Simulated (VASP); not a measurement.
**SnO2: single point with PBE+D3(BJ)**

The system is SnO2.

```
Sn O
1.0
     1.61863   -2.80354    0.00000
     1.61863    0.93451    4.29183
    -4.85588   -2.80354    0.00000
Sn O
2 4
Direct
  0.53361 0.50000 0.00000
  0.96639 0.50000 0.50000
  0.48406 0.73080 0.74360
  0.01594 0.73080 0.24360
  0.48406 0.26920 0.25640
  0.01594 0.26920 0.75640
```

This cell differs from its parent crystal: atoms displaced along a vibrational mode.

```json
{"Program": "VASP 6.6.1", "Task": "single point", "Functional": "PBE", "Dispersion": "D3(BJ)", "Potentials or basis": "VASP PAW PBE potentials, release 64 (Sn_d, O)", "Cutoff": "520 eV", "k mesh": "8 × 6 × 6", "Occupations": "gaussian, width 0.05 eV", "Spin": "no spin polarisation", "Dipole correction": "no", "Further INCAR settings": "ALGO = Normal; EDIFF = 1e-06; NBANDS = 35"}
```

| Item | Value |
| --- | --- |
| Pressure | 1.1 GPa |
| Largest force | 1.260 eV/Å |
| Band gap on the k mesh | 1.48 eV |
| Dispersion energy per atom | -0.201 eV |

Forces on the atoms (eV/Å):
```
Sn  -0.630  1.091  0.000
Sn   0.630 -1.091  0.000
O   -0.032 -0.089  0.099
O   -0.093  0.017  0.099
O    0.093 -0.017 -0.099
O    0.032  0.089 -0.099
```

Stress tensor (GPa, compression positive):
```
 1.42  0.27 -0.49
 0.27  1.11 -0.28
-0.49 -0.28  0.65
```

Levels at points of the mesh, in eV from the valence-band top:
| k point | band 22 | band 23 | band 24 | band 25 | band 26 | band 27 | band 28 | band 29 | band 30 | band 31 |
| --- | --- | --- | --- | --- | --- | --- | --- | --- | --- | --- |
| (0.00, 0.00, 0.00) | -1.27 | -1.14 | -0.62 | -0.07 | 0.00 | 1.48 | 4.74 | 5.40 | 6.65 | 10.37 |
| (0.50, 0.00, 0.00) | -2.45 | -1.42 | -1.13 | -0.24 | -0.15 | 5.35 | 5.61 | 8.63 | 8.85 | 9.09 |
| (0.00, 0.50, 0.00) | -1.70 | -1.14 | -1.12 | -1.04 | -0.97 | 3.40 | 5.24 | 5.68 | 7.76 | 9.77 |
| (0.50, 0.50, 0.00) | -2.16 | -0.60 | -0.50 | -0.49 | -0.37 | 5.40 | 5.55 | 8.49 | 8.52 | 9.30 |
| (0.00, 0.00, 0.50) | -1.72 | -0.82 | -0.82 | -0.08 | -0.08 | 3.99 | 3.99 | 6.59 | 6.59 | 9.11 |
| (0.50, 0.00, 0.50) | -1.95 | -1.08 | -1.08 | -0.98 | -0.98 | 5.23 | 5.23 | 7.78 | 7.78 | 9.80 |
| (0.00, 0.50, 0.50) | -1.85 | -0.93 | -0.93 | -0.60 | -0.60 | 4.40 | 4.40 | 7.32 | 7.32 | 9.21 |
| (0.50, 0.50, 0.50) | -1.14 | -0.60 | -0.60 | -0.08 | -0.08 | 4.72 | 4.72 | 6.65 | 6.65 | 10.68 |

Run time: 6.6 min on 1 thread of Intel Xeon 8259CL, on a shared host, peak memory 0.34 GiB.

Caveat: the cell differs from its parent crystal (atoms displaced along a vibrational mode); spin-orbit coupling is left out, which moves the levels of the heavy elements; forces of over 1 eV/Å act on the atoms, so gaps and moduli don't describe the material at rest.
